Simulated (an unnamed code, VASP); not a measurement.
Two plane-wave programs on Tl3F2

File INCAR:

```
SYSTEM = Tl3F2
PREC = Accurate ; ENCUT = 600
EDIFF = 1E-7 ; ISMEAR = 0
SIGMA = 0.1 ; LREAL = .False.
LASPH = .True. ; NELM = 60
ALGO = Normal ; ISIF = 3
LWAVE = .False. ; LCHARG = .False.
GGA = PE ; IBRION = 2
NSW = 100 ; EDIFFG = -0.01
KPAR = 4
```

Contents of KPOINTS:

```
regular mesh
0
Gamma
  12 12 12
  0 0 0
```

File POSCAR:

```
Tl3F2
1.0
    1.8382660891      1.0613234214     10.2950495783
   -1.8382660891      1.0613234214     10.2950495783
    0.0000000000     -2.1226468427     10.2950495783
Tl F
3 2
Direct
    0.0000000000      0.0000000000      0.0000000000
    0.2157955632      0.2157955632      0.2157955632
    0.7842044368      0.7842044368      0.7842044368
    0.3927364304      0.3927364304      0.3927364304
    0.6072635696      0.6072635696      0.6072635696
```

Input for the unnamed code:

```yaml
crystal:
  lattice:
    - [1.8382660891, 1.0613234214, 10.2950495783]
    - [-1.8382660891, 1.0613234214, 10.2950495783]
    - [0.0, -2.1226468427, 10.2950495783]
  atoms:
    - { symbol: Tl, position: [0.0, 0.0, 0.0] }
    - { symbol: Tl, position: [0.2157955632, 0.2157955632, 0.2157955632] }
    - { symbol: Tl, position: [0.7842044368, 0.7842044368, 0.7842044368] }
    - { symbol: F, position: [0.3927364304, 0.3927364304, 0.3927364304] }
    - { symbol: F, position: [0.6072635696, 0.6072635696, 0.6072635696] }
basis:
  ecutwfc: 420
kpoints:
  mp_grid: { grid: [12, 12, 12] }
hamiltonian:
  xc: pbe
scf:
  occupations: { method: gaussian, width: 0.1 }
output:
  forces: true
  stress: true
  eigenvalues: true
relax:
  adjacent_minimum: "off"
  f_tol: 0.01
  max_steps: 80
  cell: { stress_tol: 0.05 }
```

Alike in both runs: task relaxation of cell and atoms; functional PBE; k mesh 12 × 12 × 12; occupations gaussian, width 0.1 eV; no spin polarisation.

```csv
,VASP,unnamed code
version,VASP 6.6.1,unnamed code
potentials or method,"VASP PAW PBE potentials, release 64 (Tl_d, F)","scalar-relativistic, plane waves, PAW"
plane-wave cutoff (eV),600,420
valence electrons in the cell,53,53
```

```csv
,VASP,unnamed code,unnamed code less VASP
"gap on the k mesh at the Fermi level, each at its own relaxed structure (eV)",none,none,-
relaxed volume (Å³/atom),24.00,24.10,+0.106
relaxed length of the cell vector where the two differ most in proportion (Å),10.488,10.506,+0.0182
```

A gap of «none» marks a metal or a gap that the smearing closes.

Neither program's run includes spin-orbit coupling.

Cost of the runs:

- unnamed code: 93 s of wall time on 1 thread of an Intel Xeon 6975P-C (Granite Rapids), started by `dft run input.yaml --threads 1 --pin off --max-ram 2560MiB --backend cpu --events-out ev --progress --plain --runs-dir out`.

Each time is that of a single run on a host shared with other jobs, which can slow it. The unnamed code's time covers its whole relaxation, of 4 steps. The unnamed code was a development build. These times show the scale of the cost.
